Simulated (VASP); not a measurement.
Runs of VASP 6.6.1 on GaSb. The structure is that of space group F-43m (No. 216), or close to it. The cells are those of the table. 

```tsv
task	spin	cell	k mesh	smearing	gap on the mesh (eV)	pressure (GPa)	moment (μB)
single point	off	a = 4.379 Å, angles 60.0°, 2 atoms	8 × 8 × 8	fermi-dirac 0.02 eV	0.17	-1.4	-
single point	non-collinear, zero start, SOC	a = 4.206 Å, angles 60.0°, 2 atoms	8 × 8 × 8	fermi-dirac 0.02 eV	-	(b)	0.00
dielectric tensor	off	a = 4.249 Å, angles 60.0°, 2 atoms	6 × 6 × 6	gaussian 0.01 eV	0.81	-	-
single point	off	a = 4.509 Å, angles 60.0°, 2 atoms	8 × 8 × 8	fermi-dirac 0.02 eV	none	-4.6	-
single point	non-collinear, zero start, SOC	a = 4.162 Å, angles 60.0°, 2 atoms	8 × 8 × 8	fermi-dirac 0.02 eV	-	(a)	0.00
single point	off	a = 4.423 Å, angles 60.0°, 2 atoms	8 × 8 × 8	fermi-dirac 0.02 eV	none	-2.6	-
single point	off	a = 4.466 Å, angles 60.0°, 2 atoms	8 × 8 × 8	fermi-dirac 0.02 eV	none	-3.7	-
```

Alike in all rows: level r2SCAN; potentials or basis VASP PAW PBE potentials, release 64 (Ga_d, Sb); cutoff (eV) 520.

**Question.** Estimate the missing entries.

**Answer.** (a) 8.9; (b) 6.2.

Caveats: the PAW data sets were made with another functional, which shifts forces and pressure a little; spin-orbit coupling is left out, which moves the levels of the heavy elements (at least some runs); semilocal functionals underestimate gaps, and a narrow one can read as zero (at least some runs); the cell stands under pressure (at least some runs); the cell stands under tension (at least some runs).

A k mesh can miss the band edges, and rows without SOC leave out spin-orbit coupling on Ga, Sb.

A gap of «none» marks levels without a gap at the run's occupations.

Timing: 7 timed runs behind this (inputs of 2 atoms) took 48 s to 34 min of wall time each (median 73 s), on one MPI rank of Intel Xeon 6975P-C (Granite Rapids). Among them: r2SCAN single point (4 runs), 48 to 73 s each; r2SCAN single point with spin-orbit coupling (2 runs), 4.3 to 4.5 min each. Launch command of the longest: `mpirun -np 1 vasp_std > vasp.out`. This isn't a like-for-like benchmark. The hosts were shared, so the times are rough.
